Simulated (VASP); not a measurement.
# Cr (Im-3m) in VASP: settings compared

Cr is run at these levels: LDA, PBEsol; tasks: vibrations by perturbation theory, elastic constants.

Everything below comes from runs of VASP 6.6.1. Logs are shortened: lines on timing, memory, paths and dates and some standing lists are left out, and cuts for length are marked.

**1. The cell of the first run**

It takes space group Im-3m (No. 229, cubic). Conventional cell: a = 2.969 Å, b = 2.969 Å, c = 2.969 Å, α = 90.00°, β = 90.00°, γ = 90.00°. Within 3.4 Å of Cr (site symmetry m-3m) lie 14 Cr at 2.57 to 2.97 Å.

**2. Vibrations by perturbation theory, LDA, collinear spin, ferromagnetic start**

INCAR reads:

```
PREC = Accurate
ENCUT = 500
EDIFF = 1E-8
ISMEAR = -1
SIGMA = 0.05
LREAL = F
LASPH = T
NELM = 200
ALGO = Normal
ISIF = 2
LWAVE = F
LCHARG = F
ISPIN = 2
MAGMOM = 3
LORBIT = 11
LMAXMIX = 4
GGA = CA
NBANDS = 16
IBRION = 8
NSW = 1
GGA_COMPAT = F
```

KPOINTS reads:

```
Automatic mesh
0
Gamma
  10 10 10
```

POSCAR reads:

```
Cr
1.0
   -1.4844496776      1.4844496776      1.4844496776
    1.4844496776     -1.4844496776      1.4844496776
    1.4844496776      1.4844496776     -1.4844496776
Cr
1
Direct
    0.0000000000      0.0000000000      0.0000000000
```

Potentials or basis: VASP PAW LDA potentials, release 64 (Cr_pv).

Run with:

```console
$ cat potpaw_LDA.64/Cr_pv/POTCAR > POTCAR
$ mpirun -np 1 vasp_std > vasp.out
```

OUTCAR:

```text
PREC = Accurate
   ENCUT = 500
   EDIFF = 1E-8
   ISMEAR = -1
   LREAL = F
   LASPH = T
   NELM = 200
   ISIF = 2
   ISPIN = 2
   LORBIT = 11
   GGA = CA
   IBRION = 8
   NSW = 1

 ion  position               nearest neighbor table
   1  0.000  0.000  0.000-

  LATTYP: Found a body centered cubic cell.
 ALAT       =     2.9688993552

  Lattice vectors:

 A1 = (  -1.4844496776,   1.4844496776,   1.4844496776)
 A2 = (   1.4844496776,  -1.4844496776,   1.4844496776)
 A3 = (   1.4844496776,   1.4844496776,  -1.4844496776)

Analysis of symmetry for initial positions (statically):
=====================================================================
 Subroutine PRICEL returns:
 Original cell was already a primitive cell.

 Routine SETGRP: Setting up the symmetry group for a
 body centered cubic supercell.

 Subroutine GETGRP returns: Found 48 space group operations
 (whereof 48 operations were pure point group operations)
 out of a pool of 48 trial point group operations.

The static configuration has the point symmetry O_h .

Analysis of symmetry for dynamics (positions and initial velocities):
=====================================================================
 Subroutine PRICEL returns:
 Original cell was already a primitive cell.

 Routine SETGRP: Setting up the symmetry group for a
 body centered cubic supercell.

 Subroutine GETGRP returns: Found 48 space group operations
 (whereof 48 operations were pure point group operations)
 out of a pool of 48 trial point group operations.

The dynamic configuration has the point symmetry O_h .

Analysis of structural, dynamic, and magnetic symmetry:
=====================================================================
 Subroutine PRICEL returns:
 Original cell was already a primitive cell.

 Routine SETGRP: Setting up the symmetry group for a
 body centered cubic supercell.

 Subroutine GETGRP returns: Found 48 space group operations
 (whereof 48 operations were pure point group operations)
 out of a pool of 48 trial point group operations.

The overall configuration has the point symmetry O_h .

 Subroutine INISYM returns: Found 48 space group operations
 (whereof 48 operations are pure point group operations),
 and found     1 'primitive' translations

----------------------------------------------------------------------------------------

                                     Primitive cell

  volume of cell :      13.0845

  direct lattice vectors                    reciprocal lattice vectors
    -1.484449678  1.484449678  1.484449678     0.000000000  0.336825160  0.336825160
     1.484449678 -1.484449678  1.484449678     0.336825160  0.000000000  0.336825160
     1.484449678  1.484449678 -1.484449678     0.336825160  0.336825160  0.000000000

  length of vectors
     2.571142263  2.571142263  2.571142263     0.476342709  0.476342709  0.476342709

  position of ions in fractional coordinates (direct lattice)
     0.000000000  0.000000000  0.000000000

  ion indices of the primitive-cell ions
   primitive index   ion index
                 1           1

----------------------------------------------------------------------------------------

 KPOINTS: Automatic mesh

Automatic generation of k-mesh.
 Grid dimensions read from file:
 generate k-points for:   10   10   10

 Generating k-lattice:

  Cartesian coordinates                     Fractional coordinates (reciprocal lattice)
[... 80 lines left out ...]
     AMIX_MAG =   1.60;   BMIX_MAG =  1.00
  volume/ion in A,a.u.               =      13.08        88.30
  Fermi-wavevector in a.u.,A,eV,Ry     =   1.590559  3.005721 34.421077  2.529878
  Thomas-Fermi vector in A             =   2.689235
   LORBIT       =     11    0 simple, 1 ext, 2 COOP (PROOUT), +10 PAW based schemes
   GGA     = CA    functional components
   LHFCALC =     F    Hartree Fock is set to
   AEXX    =    0.0000 exact exchange contribution
   IVDW    =     0    specifies the selected vdW correction
   LEPSILON=     F    determine dielectric tensor
   LRPA    =     F    only Hartree local field effects (RPA)
 spin polarized calculation
  energy-cutoff  :      500.00
  volume of cell :       13.08
 maximum number of plane-waves:       370
   NGX =  9   NGY =  9   NGZ =  9

--------------------------------------- Ionic step        1  -------------------------------------------

 number of electron      12.0000008 magnetization       0.0001377

 number of electron      12.0000008 magnetization      -0.0000392

 Free energy of the ion-electron system (eV)
  ---------------------------------------------------
  ext. energy  EPLUGINS =         0.00000000
  ---------------------------------------------------
  free energy    TOTEN  =       -10.31423593 eV

  energy without entropy =      -10.30550596  energy(sigma->0) =      -10.30987094

 E-fermi :   9.0975     XC(G=0): -13.2891

 val. band max:        9.0625417099   @ k =   0.1000   0.1000   0.0000
 cond. band min:       9.1532597471   @ k =  -0.3000   0.3000   0.3000
 fundamental gap:      0.0907180373
 Fermi energy:         9.0975388602

 spin component 1

 k-point     1 :       0.0000    0.0000    0.0000
  band No.  band energies     occupation
      1     -33.4218      1.00000
      2     -33.4218      1.00000
      3     -33.4218      1.00000
      4       1.7671      1.00000
      5       8.2949      1.00000
      6       8.2949      1.00000
[... 435 lines left out ...]
      5       7.6759      1.00000
      6       7.8889      1.00000
[... 8 lines left out ...]
     15      34.2884      0.00000
     16      36.5681      0.00000

 [... further k-points ...]

 spin component 2

 k-point     1 :       0.0000    0.0000    0.0000
  band No.  band energies     occupation
      1     -33.4218      1.00000
      2     -33.4218      1.00000
      3     -33.4218      1.00000
      4       1.7670      1.00000
      5       8.2949      1.00000
      6       8.2949      1.00000
[... 435 lines left out ...]
      5       7.6759      1.00000
      6       7.8888      1.00000
[... 8 lines left out ...]
     15      34.2883      0.00000
     16      36.5681      0.00000

 [... further k-points ...]
[... 5 lines left out ...]
  --------------------------------------------------------------------------------------
  -------------------------------------------------------------------------------------
  Total       -3.0786768     -3.0786768     -3.0786768      0.0000000      0.0000000     -0.0000000
  in kB     -376.9799531   -376.9799531   -376.9799531      0.0000000      0.0000000     -0.0000000
  external PRESSURE =    -376.9799531 kB  Pullay stress =       0.0000000 kB

 VOLUME and BASIS-vectors are now :
 -----------------------------------------------------------------------------
  energy-cutoff  :      500.00
  volume of cell :       13.08
      direct lattice vectors                 reciprocal lattice vectors
    -1.484449678  1.484449678  1.484449678     0.000000000  0.336825160  0.336825160
     1.484449678 -1.484449678  1.484449678     0.336825160  0.000000000  0.336825160
     1.484449678  1.484449678 -1.484449678     0.336825160  0.336825160  0.000000000

 POSITION                                       TOTAL-FORCE (eV/Angst)
 -----------------------------------------------------------------------------------
      0.00000      0.00000      0.00000         0.000000     -0.000000     -0.000000
 -----------------------------------------------------------------------------------
    total drift:                                0.000000     -0.000000      0.000000

  FREE ENERGIE OF THE ION-ELECTRON SYSTEM (eV)
  ---------------------------------------------------
  free  energy   TOTEN  =       -10.3142359325 eV

  energy  without entropy=      -10.3055059559  energy(sigma->0) =      -10.30987094

[... ionic steps 2 to 3 ...]

--------------------------------------- Ionic step        4  -------------------------------------------

 Free energy of the ion-electron system (eV)
  ---------------------------------------------------
  ---------------------------------------------------
  free energy    TOTEN  =        -0.73007874 eV

  energy without entropy =       -0.73007874

------------------------ aborting loop because EDIFF is reached ----------------------------------------

 INTERNAL STRAIN TENSOR  FOR ION    1  DIRECTION 1   (eV/Angst):
 -----------------------------------------------------------------------------
     0.01669  0.00000 -0.00000
     0.00000  0.00309 -0.00000
    -0.00000 -0.00000  0.00309

 INTERNAL STRAIN TENSOR FOR ION    1 for displacements in x,y,z  (eV/Angst):
          X           Y           Z          XY          YZ          ZX
  --------------------------------------------------------------------------------
  x     0.00000     0.00000     0.00000     0.00000     0.00000     0.00000
  y     0.00000     0.00000     0.00000     0.00000     0.00000     0.00000
  z     0.00000     0.00000     0.00000     0.00000     0.00000     0.00000

 SECOND DERIVATIVES (NOT SYMMETRIZED)
 ------------------------------------
               1X          1Y          1Z
  1X    -0.004740    0.000000    0.000000
  1Y     0.000000   -0.004740    0.000000
  1Z     0.000000    0.000000   -0.004740

 Eigenvectors and eigenvalues of the dynamical matrix
 ----------------------------------------------------

   1 f  =    0.149258 THz     0.937817 2PiTHz    4.978719 cm-1     0.617282 meV
             X         Y         Z           dx          dy          dz
      0.000000  0.000000  0.000000     1.000000    0.000000    0.000000

   2 f  =    0.149258 THz     0.937817 2PiTHz    4.978719 cm-1     0.617282 meV
             X         Y         Z           dx          dy          dz
      0.000000  0.000000  0.000000     0.000000    1.000000    0.000000

   3 f  =    0.149258 THz     0.937817 2PiTHz    4.978719 cm-1     0.617282 meV
             X         Y         Z           dx          dy          dz
      0.000000  0.000000  0.000000     0.000000    0.000000    1.000000

--------------------------------------------------------------------------------------------------------

 ELASTIC MODULI CONTR FROM IONIC RELAXATION (kBar)
 Direction    XX          YY          ZZ          XY          YZ          ZX
 --------------------------------------------------------------------------------
 XX           0.0000      0.0000      0.0000      0.0000      0.0000      0.0000
 YY           0.0000      0.0000      0.0000      0.0000      0.0000      0.0000
 ZZ           0.0000      0.0000      0.0000      0.0000      0.0000      0.0000
 XY           0.0000      0.0000      0.0000      0.0000      0.0000      0.0000
 YZ           0.0000      0.0000      0.0000      0.0000      0.0000      0.0000
 ZX           0.0000      0.0000      0.0000      0.0000      0.0000      0.0000
 --------------------------------------------------------------------------------

 total charge

# of ion       s       p       d       tot
------------------------------------------
    1        0.389   6.332   4.100  10.821

 magnetization (x)

# of ion       s       p       d       tot
------------------------------------------
    1       -0.000  -0.000  -0.000  -0.000
```

Wall time 1.9 min (1 thread of AMD EPYC 7R43 (Zen 3), shared host); peak memory 0.14 GiB.

What came out:

```yaml
Net_moment: 0.00 μB per cell
Valence_electrons_inside_the_program's_atomic_spheres: Cr 10.82
```

Caveat: the cell wasn't relaxed at this level first, which shifts response properties; the starting moments collapsed, and a magnetic state may lie lower.

**3. Elastic constants, PBEsol, collinear spin, ferromagnetic start**

INCAR reads:

```
PREC = Accurate
ENCUT = 600
EDIFF = 1E-8
ISMEAR = -1
SIGMA = 0.05
LREAL = False
LASPH = True
NELM = 150
ALGO = Normal
ISIF = 3
LWAVE = False
LCHARG = True
ISPIN = 2
MAGMOM = 3
LORBIT = 11
LMAXMIX = 4
GGA = PS
IBRION = 6
NFREE = 2
POTIM = 0.015
NSW = 1
```

KPOINTS reads:

```
regular mesh
0
Gamma
  10 10 10
```

POSCAR is that of step 2.

Potentials or basis: VASP PAW PBE potentials, release 64 (Cr_pv).

Run with:

```console
$ cat potpaw_PBE.64/Cr_pv/POTCAR > POTCAR
$ mpirun -np 1 vasp_std > vasp.out
```

OUTCAR:

```text
PREC = Accurate
   ENCUT = 600
   EDIFF = 1E-8
   ISMEAR = -1
   LREAL = False
   LASPH = True
   NELM = 150
   ISIF = 3
   ISPIN = 2
   LORBIT = 11
   GGA = PS
   IBRION = 6
   NFREE = 2
   POTIM = 0.015
   NSW = 1

 ion  position               nearest neighbor table
   1  0.000  0.000  0.000-

  LATTYP: Found a body centered cubic cell.
 ALAT       =     2.9688993552

  Lattice vectors:

 A1 = (  -1.4844496776,   1.4844496776,   1.4844496776)
[... 1188 lines left out ...]
      0.000000  0.000000  0.000000    -0.833803   -0.552062    0.000000

--------------------------------------------------------------------------------------------------------

 ELASTIC MODULI CONTR FROM IONIC RELAXATION (kBar)
 Direction    XX          YY          ZZ          XY          YZ          ZX
 --------------------------------------------------------------------------------
 XX           0.0000      0.0000      0.0000      0.0000      0.0000      0.0000
 YY           0.0000      0.0000      0.0000      0.0000      0.0000      0.0000
 ZZ           0.0000      0.0000      0.0000      0.0000      0.0000      0.0000
 XY           0.0000      0.0000      0.0000      0.0000      0.0000      0.0000
 YZ           0.0000      0.0000      0.0000      0.0000      0.0000      0.0000
 ZX           0.0000      0.0000      0.0000      0.0000      0.0000      0.0000
 --------------------------------------------------------------------------------

 TOTAL ELASTIC MODULI (kBar)
 Direction    XX          YY          ZZ          XY          YZ          ZX
 --------------------------------------------------------------------------------
 XX        3355.7356    749.5811    749.5811      0.0000      0.0000     -0.0000
 YY         749.5811   3355.7356    749.5811     -0.0000      0.0000      0.0000
 ZZ         749.5811    749.5811   3355.7356      0.0000      0.0000      0.0000
 XY           0.0000     -0.0000      0.0000    464.0516     -0.0000     -0.0000
 YZ           0.0000      0.0000      0.0000     -0.0000    464.0516     -0.0000
 ZX          -0.0000      0.0000      0.0000     -0.0000     -0.0000    464.0516
 --------------------------------------------------------------------------------

 total charge

# of ion       s       p       d       tot
------------------------------------------
    1        0.389   6.340   4.077  10.806

 magnetization (x)

# of ion       s       p       d       tot
------------------------------------------
    1        0.000  -0.000  -0.000  -0.000
```

OSZICAR:

```text
N       E                     dE             d eps       ncg     rms          rms(c)
DAV:   1     0.876735073478E+02    0.87674E+02   -0.75068E+03  2256   0.125E+03
DAV:   2    -0.929658853120E+01   -0.96970E+02   -0.93545E+02  2280   0.308E+02
DAV:   3    -0.106724432338E+02   -0.13759E+01   -0.13663E+01  2552   0.442E+01
[... 176 lines left out ...]
DAV:   3    -0.100131405174E+02    0.12302E-02   -0.27244E-03  3648   0.112E+00    0.261E-02
DAV:   4    -0.100131409582E+02   -0.44080E-06   -0.28164E-04  2376   0.226E-01    0.754E-03
DAV:   5    -0.100131426689E+02   -0.17106E-05   -0.10118E-05  2264   0.397E-02    0.333E-03
DAV:   6    -0.100131435520E+02   -0.88317E-06   -0.26099E-07  2424   0.863E-03    0.462E-04
DAV:   7    -0.100131435580E+02   -0.59354E-08   -0.23362E-08  2240   0.232E-03
  15 F= -.10013144E+02 E0= -.10009098E+02  d E =-.809025E-02  mag=    -0.0000
```

Wall time 11 min (1 thread of AMD EPYC 9R45 (Zen 5), shared host); peak memory 0.25 GiB.

What came out:

| Item | Value |
| --- | --- |
| Net moment | 0.00 μB per cell |
| Valence electrons inside the program's atomic spheres | Cr 10.81 |
| Elastic constants C11, C12, C44 | 303, 43, 46 GPa |
| Voigt bulk modulus | 130 GPa |

Elastic tensor in Voigt notation (GPa, in the Cartesian axes of the cell as first typed):
```
303  43  43   0   0   0
 43 303  43   0   0   0
 43  43 303   0   0   0
  0   0   0  46   0   0
  0   0   0   0  46   0
  0   0   0   0   0  46
```

Clamped-ion elastic tensor (GPa):
```
303  43  43   0   0   0
 43 303  43   0   0   0
 43  43 303   0   0   0
  0   0   0  46   0   0
  0   0   0   0  46   0
  0   0   0   0   0  46
```

On the elastic constants: the cell is under a tension of 32.2 GPa (a pressure of −32.2 GPa), the mean of the first three numbers on the first "in kB" line of OUTCAR. That line isn't among those quoted here. With IBRION = 6, VASP's tables follow a convention in which the nine constants of the upper-left block (C11, C12, …, C33) lack the cell's pressure, while stability, moduli and sound speeds follow from the slopes of stress against strain, which include it. So 32.2 GPa was taken from those nine, and the others, such as C44, are unchanged. That makes C11 303 GPa in place of 336, and the Voigt bulk modulus 130 GPa in place of 162. The table in the OUTCAR excerpt is as VASP printed it.

Caveat: the cell is under stress, which shifts elastic constants; the starting moments collapsed, and a magnetic state may lie lower; the PAW data sets were made with another functional, which shifts forces and pressure a little.
